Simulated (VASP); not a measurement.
# Al2O3 (R-3c) in VASP: single point with PBE

Aim: the single point of Al2O3 with PBE.

Everything below comes from runs of VASP 6.6.1. Logs are shortened: lines on timing, memory, paths and dates and some standing lists are left out, and cuts for length are marked.

## Step 1: The cell of the first run

Symmetry: R-3c, No. 167, trigonal system. The conventional cell has a = 4.808 Å, b = 4.808 Å, c = 13.123 Å, α = 90.00°, β = 90.00°, γ = 120.00°. Al (site symmetry 3) has 6 O at 1.87 to 1.99 Å within 2.5 Å. Within 2.9 Å of O (site symmetry 2) lie 4 Al at 1.87 to 1.99 Å and 12 O at 2.55 to 2.90 Å. Within 2.9 Å of O (site symmetry 2) lie 4 Al at 1.87 to 1.99 Å and 12 O at 2.55 to 2.90 Å.

## Step 2: Single point, PBE

The input, INCAR:

```
SYSTEM = Al2O3
PREC     = Accurate       ! precision mode
ENCUT    = 600            ! plane-wave cutoff, eV
EDIFF    = 1E-6           ! SCF threshold, eV
ISMEAR   = 0              ! smearing method
SIGMA    = 0.01           ! smearing width, eV
LREAL    = Auto         
LASPH    = .TRUE.         ! aspherical terms in the spheres
NELM     = 120            ! most SCF steps
ALGO     = Normal         ! electronic algorithm
ISIF     = 2              ! what is computed and relaxed
LWAVE    = .FALSE.        ! write WAVECAR
LCHARG   = .FALSE.        ! write CHGCAR
GGA      = PE             ! functional
NBANDS   = 122            ! bands
GGA_COMPAT= .FALSE.
```

The input, KPOINTS:

```
Automatic mesh
0
G
  1 1 1
  0 0 0
```

The input, POSCAR:

```
Al2O3
1.0
    2.4039417622      1.3879164235      4.3742070937
   -4.8078835245      2.7758328471      8.7484141875
    0.0000000000     -5.5516656942      8.7484141875
Al O
16 24
Direct
    0.6478877067      0.3239438534      0.3239438534
    0.8521122933      0.4260561466      0.4260561466
    0.1478877067      0.0739438534      0.0739438534
    0.3521122933      0.1760561466      0.1760561466
    0.6478877067      0.3239438534      0.8239438534
    0.8521122933      0.4260561466      0.9260561466
    0.1478877067      0.0739438534      0.5739438534
    0.3521122933      0.1760561466      0.6760561466
    0.6478877067      0.8239438534      0.3239438534
    0.8521122933      0.9260561466      0.4260561466
    0.1478877067      0.5739438534      0.0739438534
    0.3521122933      0.6760561466      0.1760561466
    0.6478877067      0.8239438534      0.8239438534
    0.8521122933      0.9260561466      0.9260561466
    0.1478877067      0.5739438534      0.5739438534
    0.3521122933      0.6760561466      0.6760561466
    0.4438508614      0.0280745693      0.3750000000
    0.9438508614      0.1250000000      0.2780745693
    0.0561491386      0.3750000000      0.2219254307
    0.7500000000      0.2219254307      0.0280745693
    0.2500000000      0.2780745693      0.4719254307
    0.5561491386      0.4719254307      0.1250000000
    0.4438508614      0.0280745693      0.8750000000
    0.9438508614      0.1250000000      0.7780745693
    0.0561491386      0.3750000000      0.7219254307
    0.7500000000      0.2219254307      0.5280745693
    0.2500000000      0.2780745693      0.9719254307
    0.5561491386      0.4719254307      0.6250000000
    0.4438508614      0.5280745693      0.3750000000
    0.9438508614      0.6250000000      0.2780745693
    0.0561491386      0.8750000000      0.2219254307
    0.7500000000      0.7219254307      0.0280745693
    0.2500000000      0.7780745693      0.4719254307
    0.5561491386      0.9719254307      0.1250000000
    0.4438508614      0.5280745693      0.8750000000
    0.9438508614      0.6250000000      0.7780745693
    0.0561491386      0.8750000000      0.7219254307
    0.7500000000      0.7219254307      0.5280745693
    0.2500000000      0.7780745693      0.9719254307
    0.5561491386      0.9719254307      0.6250000000
```

Potentials or basis: VASP PAW PBE potentials, release 64 (Al, O).

Launch:

```bash
cat potpaw_PBE.64/Al/POTCAR potpaw_PBE.64/O/POTCAR > POTCAR
mpirun -np 1 vasp_gam > vasp.out
```

OUTCAR:

```text
SYSTEM = Al2O3
   PREC = Accurate
   ENCUT = 600
   EDIFF = 1E-6
   ISMEAR = 0
   LREAL = Auto
   LASPH = .TRUE.
   NELM = 120
   ISIF = 2
   GGA = PE

 ion  position               nearest neighbor table
   1  0.648  0.324  0.324-  21 1.87  22 1.87  18 1.87  29 1.99  26 1.99  19 1.99   2 2.68   8 2.82
                            12 2.82   4 2.82   2 3.25   6 3.25  10 3.25
   2  0.852  0.426  0.426-  21 1.87  30 1.87  28 1.87  19 1.99  26 1.99  29 1.99   1 2.68  11 2.82
                             7 2.82  15 2.82   1 3.25   5 3.25   9 3.25
   3  0.148  0.074  0.074-  20 1.87  31 1.87  23 1.87  18 1.99  27 1.99  34 1.99   4 2.68  10 2.82
                             6 2.82  14 2.82   4 3.25   8 3.25  12 3.25
   4  0.352  0.176  0.176-  20 1.87  17 1.87  19 1.87  34 1.99  27 1.99  18 1.99   3 2.68   5 2.82
                             9 2.82   1 2.82   3 3.25   7 3.25  11 3.25
   5  0.648  0.324  0.824-  27 1.87  28 1.87  24 1.87  35 1.99  20 1.99  25 1.99   6 2.68   4 2.82
                            16 2.82   8 2.82   6 3.25   2 3.25  14 3.25
   6  0.852  0.426  0.926-  27 1.87  36 1.87  22 1.87  25 1.99  20 1.99  35 1.99   5 2.68  15 2.82
                             3 2.82  11 2.82   5 3.25   1 3.25  13 3.25
   7  0.148  0.074  0.574-  26 1.87  37 1.87  17 1.87  24 1.99  21 1.99  40 1.99   8 2.68  14 2.82
                             2 2.82  10 2.82   8 3.25   4 3.25  16 3.25
   8  0.352  0.176  0.676-  26 1.87  23 1.87  25 1.87  40 1.99  21 1.99  24 1.99   7 2.68   1 2.82
                            13 2.82   5 2.82   7 3.25   3 3.25  15 3.25
   9  0.648  0.824  0.324-  33 1.87  34 1.87  30 1.87  17 1.99  38 1.99  31 1.99  10 2.68  16 2.82
[... 37 lines left out ...]
  39  0.250  0.778  0.972-  13 1.87  14 1.87  11 1.99  12 1.99
  40  0.556  0.972  0.625-  13 1.87  10 1.87   8 1.99   7 1.99

  LATTYP: Found a base centered monoclinic cell.
 ALAT       =    14.1357249094
 B/A-ratio  =     0.6802457681
 C/A-ratio  =     0.3664920514
 COS(beta)  =    -0.1016821369

  Lattice vectors:

 A1 = (   7.2118252867,  -1.3879164236,  -4.3742070938)
 A2 = (   2.4039417622,   6.9395821177,  -4.3742070938)
 A3 = (   2.4039417622,   1.3879164235,   4.3742070937)

Analysis of symmetry for initial positions (statically):
=====================================================================
 Subroutine PRICEL returns following result:

  LATTYP: Found a trigonal (rhomboedric) cell.
 ALAT       =     5.1806308201
 COS(alpha) =     0.5693617614

  Lattice vectors:

 A1 = (   2.4039417622,   1.3879164235,   4.3742070937)
 A2 = (  -2.4039417623,   1.3879164236,   4.3742070937)
 A3 = (   0.0000000000,  -2.7758328471,   4.3742070937)

   4 primitive cells build up your supercell.

 Routine SETGRP: Setting up the symmetry group for a
 base centered monoclinic supercell.

 Subroutine GETGRP returns: Found  4 space group operations
 (whereof  2 operations were pure point group operations)
 out of a pool of  4 trial point group operations.

The static configuration has the point symmetry S_2 .
 The point group associated with its full space group is C_2h.

Analysis of symmetry for dynamics (positions and initial velocities):
=====================================================================
 Subroutine PRICEL returns following result:

  LATTYP: Found a trigonal (rhomboedric) cell.
 ALAT       =     5.1806308201
 COS(alpha) =     0.5693617614

  Lattice vectors:

 A1 = (   2.4039417622,   1.3879164235,   4.3742070937)
 A2 = (  -2.4039417623,   1.3879164236,   4.3742070937)
 A3 = (   0.0000000000,  -2.7758328471,   4.3742070937)

   4 primitive cells build up your supercell.

 Routine SETGRP: Setting up the symmetry group for a
 base centered monoclinic supercell.

 Subroutine GETGRP returns: Found  4 space group operations
 (whereof  2 operations were pure point group operations)
 out of a pool of  4 trial point group operations.

The dynamic configuration has the point symmetry S_2 .
 The point group associated with its full space group is C_2h.

 Subroutine INISYM returns: Found  4 space group operations
 (whereof  2 operations are pure point group operations),
 and found     4 'primitive' translations

----------------------------------------------------------------------------------------

                                     Primitive cell

  volume of cell :      87.5665

[... 24 lines left out ...]
                 3           3
                 4           4
                 5          29
                 6          18
                 7          19
                 8          26
                 9          21
                10          22

----------------------------------------------------------------------------------------

 KPOINTS: Automatic mesh

Automatic generation of k-mesh.
 Grid dimensions read from file:
 generate k-points for:    1    1    1

 Generating k-lattice:

  Cartesian coordinates                     Fractional coordinates (reciprocal lattice)
     0.207991728  0.120084080  0.076204287     1.000000000  0.000000000  0.000000000
    -0.103995864  0.060042040  0.038102144     0.000000000  1.000000000 -0.000000000
    -0.000000000 -0.120084080  0.038102144    -0.000000000 -0.000000000  1.000000000

  Length of vectors
     0.251967931  0.125983966  0.125983966

  Shift w.r.t. Gamma in fractional coordinates (k-lattice)
     0.000000000  0.000000000  0.000000000

 Subroutine IBZKPT returns following result:
 ===========================================

 Found      1 irreducible k-points:

 Following reciprocal coordinates:
            Coordinates               Weight
  0.000000  0.000000  0.000000      1.000000
   k-points           NKPTS =      1   k-points in BZ     NKDIM =      1   number of bands    NBANDS=    122
   number of dos      NEDOS =    301   number of ions     NIONS =     40
   total plane-waves  NPLWV = 296352
   dimension x,y,z NGX =    42 NGY =   84 NGZ =   84
   dimension x,y,z NGXF=    84 NGYF=  168 NGZF=  168
   ions per type =              16  24
   NGX,Y,Z   is equivalent  to a cutoff of  13.48, 13.48, 13.48 a.u.
   NGXF,Y,Z  is equivalent  to a cutoff of  26.96, 26.96, 26.96 a.u.
 SYSTEM =  Al2O3
   PREC   = accura    normal or accurate (medium, high low for compatibility)
   ISTART =      0    job   : 0-new  1-cont  2-samecut
   ICHARG =      2    charge: 1-file 2-atom 10-const
   ISPIN  =      1    spin polarized calculation?
   LNONCOLLINEAR =      F non collinear calculations
   LSORBIT =      F    spin-orbit coupling
   LASPH  =      T    aspherical Exc in radial PAW
   ENCUT  =  600.0 eV  44.10 Ry    6.64 a.u.  10.35 20.69 20.69*2*pi/ulx,y,z
   NELM   =    120;   NELMIN=  2; NELMDL= -5     # of ELM steps
   EDIFF  = 0.1E-05   stopping-criterion for ELM
   LREAL  =      T    real-space projection
   EDIFFG = 0.1E-04   stopping-criterion for IOM
   NSW    =      0    number of steps for IOM
   IBRION =     -1    ionic relax: 0-MD 1-quasi-New 2-CG
   NFREE  =      0    steps in history (QN), initial steepest desc. (CG)
   ISIF   =      2    stress and relaxation
   ISYM   =      2    0-nonsym 1-usesym 2-fastsym
   POTIM  = 0.5000    time-step for ionic-motion
   TEBEG  =    0.0;   TEEND  =   0.0 temperature during run
   PSTRESS=    0.0 pullay stress
   NELECT =     192.0000    total number of electrons
   NUPDOWN=      -1.0000    fix difference up-down
   EMIN   =  10.00;   EMAX   =-10.00  energy-range for DOS
   EFERMI =   0.00;   METHOD = LEGACY
   ISMEAR =     0;   SIGMA  =   0.01  broadening in eV -4-tet -1-fermi 0-gaus
   EFERMI_NEDOS =   21; number of points for ismear=-14 and -15
   IALGO  =     38    algorithm
   IMIX   =      4    mixing-type and parameters
     AMIX     =   0.40;   BMIX     =  1.00
     AMIX_MAG =   1.60;   BMIX_MAG =  1.00
  volume/ion in A,a.u.               =       8.76        59.09
  Fermi-wavevector in a.u.,A,eV,Ry     =   1.339808  2.531870 24.423627  1.795086
  Thomas-Fermi vector in A             =   2.468171
   LORBIT       =      0    0 simple, 1 ext, 2 COOP (PROOUT), +10 PAW based schemes
   GGA     = PE    functional components
   LHFCALC =     F    Hartree Fock is set to
   AEXX    =    0.0000 exact exchange contribution
   IVDW    =     0    specifies the selected vdW correction
   LEPSILON=     F    determine dielectric tensor
   LRPA    =     F    only Hartree local field effects (RPA)
 non-spin polarized calculation
 Gauss-broadening in eV      SIGMA  =   0.01
  energy-cutoff  :      600.00
  volume of cell :      350.27
 maximum number of plane-waves:      5844
 NGX is ok and might be reduce to    42
   NGX = 21   NGY = 41   NGZ = 41

 number of electron     191.9999994 magnetization

 Free energy of the ion-electron system (eV)
  ---------------------------------------------------
  ext. energy  EPLUGINS =         0.00000000
  ---------------------------------------------------
  free energy    TOTEN  =      -296.77066738 eV

  energy without entropy =     -296.77066738  energy(sigma->0) =     -296.77066738

 E-fermi :   5.9172     XC(G=0): -11.5299

 val. band max:        5.8558516578   @ k =   0.0000   0.0000   0.0000
 cond. band min:      11.6806172517   @ k =   0.0000   0.0000   0.0000
 fundamental gap:      5.8247655939
 Fermi energy:         5.9171566144

 k-point     1 :       0.0000    0.0000    0.0000
  band No.  band energies     occupation
      1     -13.1791      2.00000
      2     -12.1025      2.00000
      3     -12.1025      2.00000
      4     -12.0478      2.00000
      5     -12.0478      2.00000
      6     -12.0433      2.00000
[... 100 lines left out ...]
    107      15.1939      0.00000
    108      15.3113      0.00000
 [bands above 108 left out]

------------------------ aborting loop because EDIFF is reached ----------------------------------------

  FORCE on cell =-STRESS in cart. coord.  units (eV):
  Direction    XX          YY          ZZ          XY          YZ          ZX
  --------------------------------------------------------------------------------------
  -------------------------------------------------------------------------------------
  Total       -1.9396581      3.2514284     -1.2295199     -4.4956128      0.3777810      0.6543359
  in kB       -8.8723351     14.8726015     -5.6240387    -20.5637183      1.7280362      2.9930468
  external PRESSURE =       0.1254092 kB  Pullay stress =       0.0000000 kB

 VOLUME and BASIS-vectors are now :
 -----------------------------------------------------------------------------
  energy-cutoff  :      600.00
  volume of cell :      350.27
      direct lattice vectors                 reciprocal lattice vectors
     2.403941762  1.387916424  4.374207094     0.207991728  0.120084080  0.076204287
    -4.807883525  2.775832847  8.748414187    -0.103995864  0.060042040  0.038102144
     0.000000000 -5.551665694  8.748414187    -0.000000000 -0.120084080  0.038102144

 POSITION                                       TOTAL-FORCE (eV/Angst)
 -----------------------------------------------------------------------------------
     -0.00000     -0.00000      8.50199         0.000351     -0.086168     -0.036742
      0.00000      0.00000     11.18195         0.074448     -0.043388      0.036742
     -0.00000     -0.00000      1.94067        -0.074448      0.043388     -0.036742
      0.00000      0.00000      4.62064        -0.000351      0.086168      0.036742
     -0.00000     -2.77583     12.87619         0.000351     -0.086168     -0.036742
      0.00000     -2.77583     15.55615         0.074448     -0.043388      0.036742
[... 32 lines left out ...]
     -3.13991     -2.88902     16.40328        -0.376250      0.651684      0.000000
     -3.33595     -0.00000     16.40328        -0.228744      0.400039     -0.027197
 -----------------------------------------------------------------------------------
    total drift:                                0.000000      0.000000     -0.000000

  FREE ENERGIE OF THE ION-ELECTRON SYSTEM (eV)
  ---------------------------------------------------
  free  energy   TOTEN  =      -296.7706673846 eV

  energy  without entropy=     -296.7706673846  energy(sigma->0) =     -296.77066738
```

Wall time 3.2 min (1 thread of Intel Xeon (Emerald Rapids), shared host); peak memory 0.57 GiB.

What came out:

```
Free energy            : -296.7707 eV
Pressure               : 0.0 GPa
Largest force          : 0.752 eV/Å
Band gap on the k mesh : 5.82 eV
```

Forces in eV/Å, atoms in the order of the input:
```
Al   0.000 -0.086 -0.037
Al   0.074 -0.043  0.037
Al  -0.074  0.043 -0.037
Al   0.000  0.086  0.037
Al   0.000 -0.086 -0.037
Al   0.074 -0.043  0.037
Al  -0.074  0.043 -0.037
Al   0.000  0.086  0.037
Al   0.000 -0.086 -0.037
Al   0.074 -0.043  0.037
Al  -0.074  0.043 -0.037
Al   0.000  0.086  0.037
Al   0.000 -0.086 -0.037
Al   0.074 -0.043  0.037
Al  -0.074  0.043 -0.037
Al   0.000  0.086  0.037
O    0.229 -0.400  0.027
O   -0.232  0.398  0.027
O    0.232 -0.398 -0.027
O    0.376 -0.652  0.000
O   -0.376  0.652  0.000
O   -0.229  0.400 -0.027
O    0.229 -0.400  0.027
O   -0.232  0.398  0.027
O    0.232 -0.398 -0.027
O    0.376 -0.652  0.000
O   -0.376  0.652  0.000
O   -0.229  0.400 -0.027
O    0.229 -0.400  0.027
O   -0.232  0.398  0.027
O    0.232 -0.398 -0.027
O    0.376 -0.652  0.000
O   -0.376  0.652  0.000
O   -0.229  0.400 -0.027
O    0.229 -0.400  0.027
O   -0.232  0.398  0.027
O    0.232 -0.398 -0.027
O    0.376 -0.652  0.000
O   -0.376  0.652  0.000
O   -0.229  0.400 -0.027
```

Stress tensor (GPa, compression positive):
```
-0.89 -2.06  0.30
-2.06  1.49  0.17
 0.30  0.17 -0.56
```

Caveat: the k points lie up to 1.22 Å⁻¹ apart.
